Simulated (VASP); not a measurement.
**ZnCu: relaxation of the atoms with r2SCAN**

Crystal: ZnCu.

```xyz
2
Lattice="2.8997 0.0000 0.0000 0.0000 2.8997 0.0000 0.0000 0.0000 2.8997" Properties=species:S:1:pos:R:3 pbc="T T T"
Zn    1.4499    1.4499    1.4499
Cu    0.0000    0.0000    0.0000
```

| Quantity | Value |
| --- | --- |
| Program | VASP 6.6.1 |
| Task | relaxation of the atoms |
| Functional | r2SCAN |
| Potentials or basis | VASP PAW PBE potentials, release 64 (Zn, Cu) |
| Cutoff | 520 eV |
| k mesh | 11 × 11 × 11 |
| Occupations | fermi-dirac, width 0.1 eV |
| Spin | no spin polarisation |
| Dipole correction | no |
| Further INCAR settings | ALGO = Normal; EDIFF = 1e-06; IBRION = 2; EDIFFG = -0.01; NSW = 50 |

```yaml
Pressure_after_relaxing: 3.3 GPa
Band_gap_on_the_k_mesh: zero (an odd number of electrons rules out a gap without spin polarisation)
```

Final structure:
```
CELL_PARAMETERS angstrom
2.89972 0.00000 0.00000
0.00000 2.89972 0.00000
0.00000 0.00000 2.89972
ATOMIC_POSITIONS crystal
Zn 0.50000 0.50000 0.50000
Cu 0.00000 0.00000 0.00000
```

Levels at points of the mesh, in eV from the Fermi level:
| k point | band 7 | band 8 | band 9 | band 10 | band 11 | band 12 | band 13 | band 14 | band 15 |
| --- | --- | --- | --- | --- | --- | --- | --- | --- | --- |
| (0.00, 0.00, 0.00) | -3.84 | -3.84 | -2.89 | -2.89 | -2.89 | 6.84 | 6.84 | 6.84 | 11.85 |

Wall time 24 s on 1 thread of Intel(R) Xeon(R) 6975P-C (Granite Rapids), with other jobs on the host, peak memory 0.16 GiB.

Caveat: the relaxation stopped at its first step, so nothing moved; the PAW data sets were made with another functional, which shifts forces and pressure a little.
